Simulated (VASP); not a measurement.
# C in VASP: a series of runs

C is run at these levels: PBE; tasks: single point.

All numbers are computed with VASP 6.6.1; they aren't measurements. Logs are shortened: lines on timing, memory, paths and dates and some standing lists are left out, and cuts for length are marked.

### 1 The cell of the first run

The cell holds a slab with vacuum, 2 atoms: a = 2.580 Å, b = 2.580 Å, c = 28.000 Å, α = 90.00°, β = 90.00°, γ = 120.00°.

### 2 Single point, PBE

The input, INCAR:

```
SYSTEM = C
ALGO     = Normal         ! electronic algorithm
DIPOL    = 0.5 0.5 0.500
EDIFF    = 1E-6           ! SCF threshold, eV
ENCUT    = 520            ! plane-wave cutoff, eV
GGA      = PE             ! functional
GGA_COMPAT= .False.      
IDIPOL   = 3            
ISIF     = 2              ! what is computed and relaxed
ISMEAR   = 0              ! smearing method
LASPH    = .True.         ! aspherical terms in the spheres
LCHARG   = .True.         ! write CHGCAR
LDIPOL   = .True.       
LELF     = .True.         ! ELF
LREAL    = .False.        ! projectors in reciprocal space
LVACPOTAV= .True.       
LVHAR    = .True.       
LWAVE    = .False.        ! write WAVECAR
NBANDS   = 11             ! bands
NELM     = 120            ! most SCF steps
NELMDL   = -8           
PREC     = Accurate       ! precision mode
SIGMA    = 0.1            ! smearing width, eV
```

The input, KPOINTS:

```
k-points
0
Gamma
  9 9 1
  0 0 0
```

The input, POSCAR:

```
C
1.0
    2.5795255378      0.0000000000      0.0000000000
   -1.2897627689      2.2339346454      0.0000000000
    0.0000000000      0.0000000000     28.0000000000
C
2
Direct
    0.3333333333      0.6666666667      0.5054285714
    0.6666666667      0.3333333333      0.4945714286
```

Potentials or basis: VASP PAW PBE potentials, release 64 (C).

Command:

```sh
cat potpaw_PBE.64/C/POTCAR > POTCAR
mpirun -np 1 vasp_std > vasp.out
```

OUTCAR:

```text
SYSTEM = C
   EDIFF = 1E-6
   ENCUT = 520
   GGA = PE
   ISIF = 2
   ISMEAR = 0
   LASPH = .True.
   LREAL = .False.
   NELM = 120
   NELMDL = -8
   PREC = Accurate

 ion  position               nearest neighbor table
   1  0.333  0.667  0.505-   2 1.52   2 1.52   2 1.52
   2  0.667  0.333  0.495-   1 1.52   1 1.52   1 1.52

  LATTYP: Found a hexagonal cell.
 ALAT       =     2.5795255378
 C/A-ratio  =    10.8547093602

  Lattice vectors:

 A1 = (   2.5795255378,   0.0000000000,   0.0000000000)
 A2 = (  -1.2897627689,   2.2339346454,   0.0000000000)
 A3 = (   0.0000000000,   0.0000000000,  28.0000000000)

Analysis of symmetry for initial positions (statically):
=====================================================================
 Subroutine PRICEL returns:
 Original cell was already a primitive cell.

 Routine SETGRP: Setting up the symmetry group for a
 hexagonal supercell.

 Subroutine GETGRP returns: Found 12 space group operations
 (whereof 12 operations were pure point group operations)
 out of a pool of 24 trial point group operations.

The static configuration has the point symmetry D_3d.

Analysis of symmetry for dynamics (positions and initial velocities):
=====================================================================
 Subroutine PRICEL returns:
 Original cell was already a primitive cell.

 Routine SETGRP: Setting up the symmetry group for a
 hexagonal supercell.

 Subroutine GETGRP returns: Found 12 space group operations
 (whereof 12 operations were pure point group operations)
 out of a pool of 24 trial point group operations.

The dynamic configuration has the point symmetry D_3d.

 Subroutine INISYM returns: Found 12 space group operations
 (whereof 12 operations are pure point group operations),
 and found     1 'primitive' translations

----------------------------------------------------------------------------------------

                                     Primitive cell

  volume of cell :     161.3498

  direct lattice vectors                    reciprocal lattice vectors
     2.579525538  0.000000000  0.000000000     0.387668191  0.223820335  0.000000000
    -1.289762769  2.233934645  0.000000000     0.000000000  0.447640669  0.000000000
     0.000000000  0.000000000 28.000000000     0.000000000  0.000000000  0.035714286

  length of vectors
     2.579525538  2.579525538 28.000000000     0.447640669  0.447640669  0.035714286

  position of ions in fractional coordinates (direct lattice)
[... 78 lines left out ...]
   NUPDOWN=      -1.0000    fix difference up-down
   EMIN   =  10.00;   EMAX   =-10.00  energy-range for DOS
   EFERMI =   0.00;   METHOD = LEGACY
   ISMEAR =     0;   SIGMA  =   0.10  broadening in eV -4-tet -1-fermi 0-gaus
   EFERMI_NEDOS =   21; number of points for ismear=-14 and -15
   IALGO  =     38    algorithm
   IMIX   =      4    mixing-type and parameters
     AMIX     =   0.40;   BMIX     =  1.00
     AMIX_MAG =   1.60;   BMIX_MAG =  1.00
  volume/ion in A,a.u.               =      80.67       544.42
  Fermi-wavevector in a.u.,A,eV,Ry     =   0.601426  1.136530  4.921404  0.361713
  Thomas-Fermi vector in A             =   1.653655
   LORBIT       =      0    0 simple, 1 ext, 2 COOP (PROOUT), +10 PAW based schemes
   GGA     = PE    functional components
   LHFCALC =     F    Hartree Fock is set to
   AEXX    =    0.0000 exact exchange contribution
   IVDW    =     0    specifies the selected vdW correction
   LEPSILON=     F    determine dielectric tensor
   LRPA    =     F    only Hartree local field effects (RPA)
 non-spin polarized calculation
 Gauss-broadening in eV      SIGMA  =   0.10
  energy-cutoff  :      520.00
  volume of cell :      161.35
 maximum number of plane-waves:      4374
 NGX is ok and might be reduce to    20

 dipolmoment           0.000000      0.000000      0.000000 electrons x Angstroem

 number of electron       8.0000000 magnetization

 dipolmoment           0.000000      0.000000     -0.000000 electrons x Angstroem

 Free energy of the ion-electron system (eV)
  ---------------------------------------------------
  ext. energy  EPLUGINS =         0.00000000
  ---------------------------------------------------
  free energy    TOTEN  =       -17.43676957 eV

  energy without entropy =      -17.43398345  energy(sigma->0) =      -17.43537651

 E-fermi :  -3.8321     XC(G=0):  -1.5590

 val. band max:       -3.8321481713   @ k =   0.3333   0.3333   0.0000
 cond. band min:      -3.8321481671   @ k =   0.3333   0.3333   0.0000
 fundamental gap:      0.0000000042
 Fermi energy:        -3.8321481694

 k-point     1 :       0.0000    0.0000    0.0000
  band No.  band energies     occupation
      1     -21.8291      2.00000
      2     -10.2403      2.00000
      3      -6.0244      2.00000
      4      -6.0244      2.00000
      5      -0.5327      0.00000
      6       0.8068      0.00000
      7       1.0337      0.00000
      8       1.4364      0.00000
      9       1.5709      0.00000
     10       2.4549      0.00000
     11       2.5299      0.00000
[... 141 lines left out ...]
 k-point    12 :       0.3333    0.3333    0.0000
  band No.  band energies     occupation
      1     -15.4822      2.00000
      2     -15.4822      2.00000
      3     -12.6534      2.00000
      4      -3.8321      1.00000
      5      -3.8321      1.00000
      6       5.8349      0.00000
      7       8.7984      0.00000
      8       8.7984      0.00000
      9       9.3963      0.00000
     10      10.2350      0.00000
     11      10.2350      0.00000

------------------------ aborting loop because EDIFF is reached ----------------------------------------

  FORCE on cell =-STRESS in cart. coord.  units (eV):
  Direction    XX          YY          ZZ          XY          YZ          ZX
  --------------------------------------------------------------------------------------
  -------------------------------------------------------------------------------------
  Total       -4.9169544     -4.9169544     -1.5168942      0.0000000     -0.0000000     -0.0000000
  in kB      -48.8245711    -48.8245711    -15.0625171      0.0000000     -0.0000000     -0.0000000
  external PRESSURE =     -37.5705531 kB  Pullay stress =       0.0000000 kB

 VOLUME and BASIS-vectors are now :
 -----------------------------------------------------------------------------
  energy-cutoff  :      520.00
  volume of cell :      161.35
      direct lattice vectors                 reciprocal lattice vectors
     2.579525538  0.000000000  0.000000000     0.387668191  0.223820335  0.000000000
    -1.289762769  2.233934645  0.000000000     0.000000000  0.447640669  0.000000000
     0.000000000  0.000000000 28.000000000     0.000000000  0.000000000  0.035714286

 POSITION                                       TOTAL-FORCE (eV/Angst)
 -----------------------------------------------------------------------------------
     -0.00000      1.48929     14.15200         0.000000     -0.000000     -4.958615
      1.28976      0.74464     13.84800        -0.000000      0.000000      4.958615
 -----------------------------------------------------------------------------------
    total drift:                                0.000000     -0.000000      0.000000

  FREE ENERGIE OF THE ION-ELECTRON SYSTEM (eV)
  ---------------------------------------------------
  free  energy   TOTEN  =       -17.4367695703 eV

  energy  without entropy=      -17.4339834489  energy(sigma->0) =      -17.43537651

 vacuum level on the upper side and lower side of the slab         1.024         1.024
```

stdout:

```text
POSCAR found type information on POSCAR C
 POSCAR found :  1 types and       2 ions
 scaLAPACK will be used
 LDA part: xc-table for (Slater+PW92), standard interpolation
 POSCAR, INCAR and KPOINTS ok, starting setup
 FFT: planning ... GRIDC
 FFT: planning ... GRID_SOFT
 FFT: planning ... GRID
 WAVECAR not read
 entering main loop
 -----------------------------------------------------------------------------
|                                                                             |
|           W    W    AA    RRRRR   N    N  II  N    N   GGGG   !!!           |
|           W    W   A  A   R    R  NN   N  II  NN   N  G    G  !!!           |
|           W    W  A    A  R    R  N N  N  II  N N  N  G       !!!           |
|           W WW W  AAAAAA  RRRRR   N  N N  II  N  N N  G  GGG   !            |
|           WW  WW  A    A  R   R   N   NN  II  N   NN  G    G                |
|           W    W  A    A  R    R  N    N  II  N    N   GGGG   !!!           |
|                                                                             |
|     Did not find any points to average over, which means that no vacuum     |
|     field-free region was found. Please increase the size of  your cell     |
|     in the dimension of the dipole correction to obtain accurate            |
|     workfunction values.                                                    |
|                                                                             |
 -----------------------------------------------------------------------------
```

Wall time 38 s (1 thread of Intel Xeon 8481C, shared host); peak memory 0.26 GiB.

Results:

| Item | Value |
| --- | --- |
| Free energy | -17.4368 eV |
| Largest force | 4.959 eV/Å |
| Band gap on the k mesh | zero (filled and empty bands touch) |

Forces in eV/Å, atoms in the order of the input:
```
C    0.000  0.000 -4.959
C    0.000  0.000  4.959
```

Levels at points of the mesh, in eV from the Fermi level:
| k point | band 1 | band 2 | band 3 | band 4 | band 5 | band 6 | band 7 | band 8 |
| --- | --- | --- | --- | --- | --- | --- | --- | --- |
| (0.00, 0.00, 0.00) | -18.00 | -6.41 | -2.19 | -2.19 | 3.30 | 4.64 | 4.87 | 5.27 |

(Continued in part 2 of 2.)
